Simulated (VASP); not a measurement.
# LaPSe4 (P2/m) in VASP: single point with PBE

Aim: the single point of LaPSe4 with PBE.

Program: VASP 6.6.1. These are calculated values, not measurements. Logs are shortened: lines on timing, memory, paths and dates and some standing lists are left out, and cuts for length are marked.

### 1 The cell of the first run

It takes space group P2/m (No. 10, monoclinic). The conventional cell has a = 6.548 Å, b = 3.920 Å, c = 6.566 Å, α = 90.00°, β = 90.19°, γ = 90.00°. La (site symmetry 2/m) has 6 Se at 2.91 to 3.06 Å and 2 La at 3.92 Å within 4.0 Å. P (site symmetry 2/m) has 6 Se at 2.48 to 2.52 Å within 3.3 Å. Se (site symmetry m) has 2 P at 2.52 Å and 1 La at 3.06 Å and 1 Se at 3.18 Å within 3.3 Å. Within 3.3 Å of Se (site symmetry m) lie 1 P at 2.48 Å and 2 La at 2.91 Å.

The cell was generated, and may not be a known phase.

### 2 Single point, PBE

Input file INCAR:

```
SYSTEM = LaPSe4
ALGO = Normal
EDIFF = 1E-6
ENCUT = 500
GGA = PE
GGA_COMPAT = .FALSE.
ISIF = 2
ISMEAR = 0
LASPH = .TRUE.
LCHARG = .FALSE.
LMAXMIX = 6
LREAL = .FALSE.
LWAVE = .FALSE.
NBANDS = 29
NELM = 200
PREC = Accurate
SIGMA = 0.15
```

Input file KPOINTS:

```
k-points
0
G
  2 3 2
  0 0 0
```

Input file POSCAR:

```
LaPSe4
1.0
    6.5191691388      0.0000000000      0.7865798583
    0.0000000000      3.9204154566      0.0000000000
   -0.8054129993      0.0000000000      6.4980277880
La P Se
1 1 4
Direct
    0.0000000000      0.0000000000      0.0000000000
    0.5000000000      0.5000000000      0.5000000000
    0.6730267961      0.0000000000      0.3311489148
    0.2350500675      0.5000000000      0.2286486884
    0.3269732039      0.0000000000      0.6688510852
    0.7649499325      0.5000000000      0.7713513116
```

Potentials or basis: VASP PAW PBE potentials, release 64 (La, P, Se).

The run is started by

```sh
$ cat potpaw_PBE.64/La/POTCAR potpaw_PBE.64/P/POTCAR potpaw_PBE.64/Se/POTCAR > POTCAR
$ mpirun -np 1 vasp_std > vasp.out
```

OUTCAR:

```text
SYSTEM = LaPSe4
   EDIFF = 1E-6
   ENCUT = 500
   GGA = PE
   ISIF = 2
   ISMEAR = 0
   LASPH = .TRUE.
   LREAL = .FALSE.
   NELM = 200
   PREC = Accurate

 ion  position               nearest neighbor table
   1  0.000  0.000  0.000-   4 2.91   6 2.91   4 2.91   6 2.91   5 3.06   3 3.06
   2  0.500  0.500  0.500-   4 2.48   6 2.48   3 2.52   3 2.52   5 2.52   5 2.52
   3  0.673  0.000  0.331-   2 2.52   2 2.52   1 3.06
   4  0.235  0.500  0.229-   2 2.48   1 2.91   1 2.91
   5  0.327  0.000  0.669-   2 2.52   2 2.52   1 3.06
   6  0.765  0.500  0.771-   2 2.48   1 2.91   1 2.91

  LATTYP: Found a simple monoclinic cell.
 ALAT       =     6.5477519221
 B/A-ratio  =     0.5987422100
 C/A-ratio  =     1.0028557477
 COS(beta)  =    -0.0032423352

  Lattice vectors:

 A1 = (  -0.8054129993,   0.0000000000,   6.4980277880)
 A2 = (   0.0000000000,  -3.9204154566,   0.0000000000)
 A3 = (   6.5191691388,   0.0000000000,   0.7865798583)

Analysis of symmetry for initial positions (statically):
=====================================================================
 Subroutine PRICEL returns:
 Original cell was already a primitive cell.

 Routine SETGRP: Setting up the symmetry group for a
 simple monoclinic supercell.

 Subroutine GETGRP returns: Found  4 space group operations
 (whereof  4 operations were pure point group operations)
 out of a pool of  4 trial point group operations.

The static configuration has the point symmetry C_2h.

Analysis of symmetry for dynamics (positions and initial velocities):
=====================================================================
 Subroutine PRICEL returns:
 Original cell was already a primitive cell.

 Routine SETGRP: Setting up the symmetry group for a
 simple monoclinic supercell.

 Subroutine GETGRP returns: Found  4 space group operations
 (whereof  4 operations were pure point group operations)
 out of a pool of  4 trial point group operations.

The dynamic configuration has the point symmetry C_2h.

 Subroutine INISYM returns: Found  4 space group operations
 (whereof  4 operations are pure point group operations),
 and found     1 'primitive' translations

----------------------------------------------------------------------------------------

                                     Primitive cell

  volume of cell :     168.5593

  direct lattice vectors                    reciprocal lattice vectors
     6.519169139  0.000000000  0.786579858     0.151133572  0.000000000  0.018732598
     0.000000000  3.920415457  0.000000000     0.000000000  0.255075007  0.000000000
    -0.805412999  0.000000000  6.498027788    -0.018294570  0.000000000  0.151625285

  length of vectors
     6.566450650  3.920415457  6.547751922     0.152290074  0.255075007  0.152724976

  position of ions in fractional coordinates (direct lattice)
     0.000000000  0.000000000  0.000000000
     0.500000000  0.500000000  0.500000000
     0.673026796  0.000000000  0.331148915
     0.235050067  0.500000000  0.228648688
     0.326973204  0.000000000  0.668851085
     0.764949933  0.500000000  0.771351312

  ion indices of the primitive-cell ions
   primitive index   ion index
                 1           1
                 2           2
                 3           3
                 4           4
                 5           5
                 6           6

----------------------------------------------------------------------------------------

 KPOINTS: k-points

Automatic generation of k-mesh.
 Grid dimensions read from file:
 generate k-points for:    2    3    2

 Generating k-lattice:

  Cartesian coordinates                     Fractional coordinates (reciprocal lattice)
     0.075566786  0.000000000  0.009366299     0.500000000  0.000000000 -0.000000000
     0.000000000  0.085025002  0.000000000     0.000000000  0.333333333  0.000000000
    -0.009147285  0.000000000  0.075812643     0.000000000  0.000000000  0.500000000

  Length of vectors
     0.076145037  0.085025002  0.076362488

  Shift w.r.t. Gamma in fractional coordinates (k-lattice)
     0.000000000  0.000000000  0.000000000

 Subroutine IBZKPT returns following result:
 ===========================================

 Found      8 irreducible k-points:

 Following reciprocal coordinates:
            Coordinates               Weight
  0.000000  0.000000  0.000000      1.000000
  0.500000  0.000000 -0.000000      1.000000
  0.000000  0.333333  0.000000      2.000000
  0.500000  0.333333 -0.000000      2.000000
  0.000000  0.000000  0.500000      1.000000
  0.500000  0.000000  0.500000      1.000000
  0.000000  0.333333  0.500000      2.000000
  0.500000  0.333333  0.500000      2.000000
   k-points           NKPTS =      8   k-points in BZ     NKDIM =      8   number of bands    NBANDS=     29
   number of dos      NEDOS =    301   number of ions     NIONS =      6
   total plane-waves  NPLWV =  69120
   dimension x,y,z NGX =    48 NGY =   30 NGZ =   48
   dimension x,y,z NGXF=    96 NGYF=   60 NGZF=   96
   ions per type =               1   1   4
   NGX,Y,Z   is equivalent  to a cutoff of  12.15, 12.72, 12.19 a.u.
   NGXF,Y,Z  is equivalent  to a cutoff of  24.30, 25.44, 24.37 a.u.
 SYSTEM =  LaPSe4
   PREC   = accura    normal or accurate (medium, high low for compatibility)
   ISTART =      0    job   : 0-new  1-cont  2-samecut
   ICHARG =      2    charge: 1-file 2-atom 10-const
   ISPIN  =      1    spin polarized calculation?
   LNONCOLLINEAR =      F non collinear calculations
   LSORBIT =      F    spin-orbit coupling
   LASPH  =      T    aspherical Exc in radial PAW
   ENCUT  =  500.0 eV  36.75 Ry    6.06 a.u.  11.97  7.15 11.94*2*pi/ulx,y,z
   NELM   =    200;   NELMIN=  2; NELMDL= -5     # of ELM steps
   EDIFF  = 0.1E-05   stopping-criterion for ELM
   LREAL  =      F    real-space projection
   EDIFFG = 0.1E-04   stopping-criterion for IOM
   NSW    =      0    number of steps for IOM
   IBRION =     -1    ionic relax: 0-MD 1-quasi-New 2-CG
   NFREE  =      0    steps in history (QN), initial steepest desc. (CG)
   ISIF   =      2    stress and relaxation
   ISYM   =      2    0-nonsym 1-usesym 2-fastsym
   POTIM  = 0.5000    time-step for ionic-motion
   TEBEG  =    0.0;   TEEND  =   0.0 temperature during run
   PSTRESS=    0.0 pullay stress
   NELECT =      40.0000    total number of electrons
   NUPDOWN=      -1.0000    fix difference up-down
   EMIN   =  10.00;   EMAX   =-10.00  energy-range for DOS
   EFERMI =   0.00;   METHOD = LEGACY
   ISMEAR =     0;   SIGMA  =   0.15  broadening in eV -4-tet -1-fermi 0-gaus
   EFERMI_NEDOS =   21; number of points for ismear=-14 and -15
   IALGO  =     38    algorithm
   IMIX   =      4    mixing-type and parameters
     AMIX     =   0.40;   BMIX     =  1.00
     AMIX_MAG =   1.60;   BMIX_MAG =  1.00
  volume/ion in A,a.u.               =      28.09       189.58
  Fermi-wavevector in a.u.,A,eV,Ry     =   1.013547  1.915326 13.976961  1.027278
  Thomas-Fermi vector in A             =   2.146722
   LORBIT       =      0    0 simple, 1 ext, 2 COOP (PROOUT), +10 PAW based schemes
   GGA     = PE    functional components
   LHFCALC =     F    Hartree Fock is set to
   AEXX    =    0.0000 exact exchange contribution
   IVDW    =     0    specifies the selected vdW correction
   LEPSILON=     F    determine dielectric tensor
   LRPA    =     F    only Hartree local field effects (RPA)
 non-spin polarized calculation
 Gauss-broadening in eV      SIGMA  =   0.15
  energy-cutoff  :      500.00
  volume of cell :      168.56
 maximum number of plane-waves:      4294
 NGX is ok and might be reduce to    48
   NGX = 23   NGY = 15   NGZ = 23

 number of electron      40.0000001 magnetization

 Free energy of the ion-electron system (eV)
  ---------------------------------------------------
  ext. energy  EPLUGINS =         0.00000000
  ---------------------------------------------------
  free energy    TOTEN  =       -26.87844208 eV

  energy without entropy =      -26.83132377  energy(sigma->0) =      -26.85488292

 E-fermi :   3.2775     XC(G=0):  -8.9186

 val. band max:        3.2764768297   @ k =   0.0000   0.0000   0.0000
 cond. band min:       3.3633982159   @ k =   0.5000   0.3333   0.5000
 fundamental gap:      0.0869213862
 Fermi energy:         3.2775037997

 k-point     1 :       0.0000    0.0000    0.0000
  band No.  band energies     occupation
      1     -28.5583      2.00000
      2     -12.6589      2.00000
      3     -12.4745      2.00000
      4     -12.2133      2.00000
      5     -11.1315      2.00000
      6      -8.7338      2.00000
[... 21 lines left out ...]
     28       6.4693      0.00000
     29       6.6191      0.00000

 k-point     2 :       0.5000    0.0000   -0.0000
  band No.  band energies     occupation
      1     -28.5583      2.00000
      2     -12.6866      2.00000
      3     -12.4976      2.00000
      4     -12.2132      2.00000
      5     -10.9189      2.00000
      6      -8.9704      2.00000
[... 21 lines left out ...]
     28       6.4378      0.00000
     29       6.5509      0.00000

 k-point     3 :       0.0000    0.3333    0.0000
  band No.  band energies     occupation
      1     -28.5227      2.00000
      2     -12.8509      2.00000
      3     -12.4209      2.00000
      4     -12.3991      2.00000
      5     -10.2630      2.00000
      6      -8.5119      2.00000
[... 21 lines left out ...]
     28       6.5249      0.00000
     29       6.6032      0.00000

 k-point     4 :       0.5000    0.3333   -0.0000
  band No.  band energies     occupation
      1     -28.5226      2.00000
      2     -12.8447      2.00000
      3     -12.4404      2.00000
      4     -12.4000      2.00000
      5     -10.1798      2.00000
      6      -8.6081      2.00000
[... 21 lines left out ...]
     28       6.4918      0.00000
     29       6.5531      0.00000

 k-point     5 :       0.0000    0.0000    0.5000
  band No.  band energies     occupation
      1     -28.5583      2.00000
      2     -12.6843      2.00000
      3     -12.4992      2.00000
      4     -12.2132      2.00000
      5     -10.9200      2.00000
      6      -8.9633      2.00000
[... 21 lines left out ...]
     28       6.4373      0.00000
     29       6.5491      0.00000

 k-point     6 :       0.5000    0.0000    0.5000
  band No.  band energies     occupation
      1     -28.5583      2.00000
      2     -12.6662      2.00000
      3     -12.4819      2.00000
      4     -12.2130      2.00000
      5     -11.0803      2.00000
      6      -8.7569      2.00000
[... 21 lines left out ...]
     28       6.3995      0.00000
     29       6.7103      0.00000

 k-point     7 :       0.0000    0.3333    0.5000
  band No.  band energies     occupation
      1     -28.5226      2.00000
      2     -12.8448      2.00000
      3     -12.4396      2.00000
      4     -12.4007      2.00000
      5     -10.1796      2.00000
      6      -8.6053      2.00000
[... 21 lines left out ...]
     28       6.4944      0.00000
     29       6.5950      0.00000

 k-point     8 :       0.5000    0.3333    0.5000
  band No.  band energies     occupation
      1     -28.5226      2.00000
      2     -12.8454      2.00000
      3     -12.4261      2.00000
      4     -12.4028      2.00000
      5     -10.2293      2.00000
      6      -8.5555      2.00000
[... 21 lines left out ...]
     28       6.4690      0.00000
     29       6.5530      0.00000

------------------------ aborting loop because EDIFF is reached ----------------------------------------

  FORCE on cell =-STRESS in cart. coord.  units (eV):
  Direction    XX          YY          ZZ          XY          YZ          ZX
  --------------------------------------------------------------------------------------
  -------------------------------------------------------------------------------------
  Total        0.2455299     -0.3711689      0.3328081      0.0000000      0.0000000      0.2195925
  in kB        2.3337922     -3.5280070      3.1633832      0.0000000      0.0000000      2.0872546
  external PRESSURE =       0.6563895 kB  Pullay stress =       0.0000000 kB

 VOLUME and BASIS-vectors are now :
 -----------------------------------------------------------------------------
  energy-cutoff  :      500.00
  volume of cell :      168.56
      direct lattice vectors                 reciprocal lattice vectors
     6.519169139  0.000000000  0.786579858     0.151133572  0.000000000  0.018732598
     0.000000000  3.920415457  0.000000000     0.000000000  0.255075007  0.000000000
    -0.805412999  0.000000000  6.498027788    -0.018294570  0.000000000  0.151625285

 POSITION                                       TOTAL-FORCE (eV/Angst)
 -----------------------------------------------------------------------------------
      0.00000      0.00000      0.00000         0.000000      0.000000      0.000000
      2.85688      1.96021      3.64230         0.000000      0.000000      0.000000
      4.12086      0.00000      2.68120        -0.026855      0.000000      0.029353
      1.34817      1.96021      1.67065        -0.029845      0.000000     -0.047421
      1.59289      0.00000      4.60340         0.026855      0.000000     -0.029353
      4.36558      1.96021      5.61396         0.029845      0.000000      0.047421
 -----------------------------------------------------------------------------------
    total drift:                                0.000000     -0.000000     -0.000000

  FREE ENERGIE OF THE ION-ELECTRON SYSTEM (eV)
  ---------------------------------------------------
  free  energy   TOTEN  =       -26.8784420764 eV

  energy  without entropy=      -26.8313237726  energy(sigma->0) =      -26.85488292
```

Wall time 61 s (1 thread of Intel Xeon 8481C, shared host); peak memory 0.27 GiB.

What came out:

```
Free energy            : -26.8784 eV
Pressure               : 0.1 GPa
Largest force          : 0.056 eV/Å
Band gap on the k mesh : zero (bands 20 and 21 overlap by 0.03 eV)
```

Forces in eV/Å, atoms in the order of the input:
```
La   0.000  0.000  0.000
P    0.000  0.000  0.000
Se  -0.027  0.000  0.029
Se  -0.030  0.000 -0.047
Se   0.027  0.000 -0.029
Se   0.030  0.000  0.047
```

Stress tensor (GPa, compression positive):
```
 0.23  0.00  0.21
 0.00 -0.35  0.00
 0.21  0.00  0.32
```

Levels at points of the mesh, in eV from the Fermi level:
```csv
k point,band 16,band 17,band 18,band 19,band 20,band 21,band 22,band 23,band 24,band 25
"(0.00, 0.00, 0.00)",-1.29,-1.23,-0.27,-0.17,0.00,0.66,1.55,2.40,2.58,2.85
"(0.50, 0.00, 0.00)",-1.21,-1.05,-0.35,-0.33,-0.25,0.20,0.68,1.36,2.69,2.90
"(0.00, 0.00, 0.50)",-1.21,-1.05,-0.40,-0.36,-0.24,0.17,0.70,1.35,2.69,2.90
"(0.50, 0.00, 0.50)",-1.38,-1.35,-1.28,-0.81,-0.71,-0.03,1.95,2.31,2.48,2.84
```

Caveat: the k points lie up to 0.53 Å⁻¹ apart; semilocal functionals underestimate gaps, and a narrow one can read as zero; spin-orbit coupling is left out, which moves the levels of the heavy elements.

The gap in the log of VASP goes by the Fermi energy; the results here count the filled bands.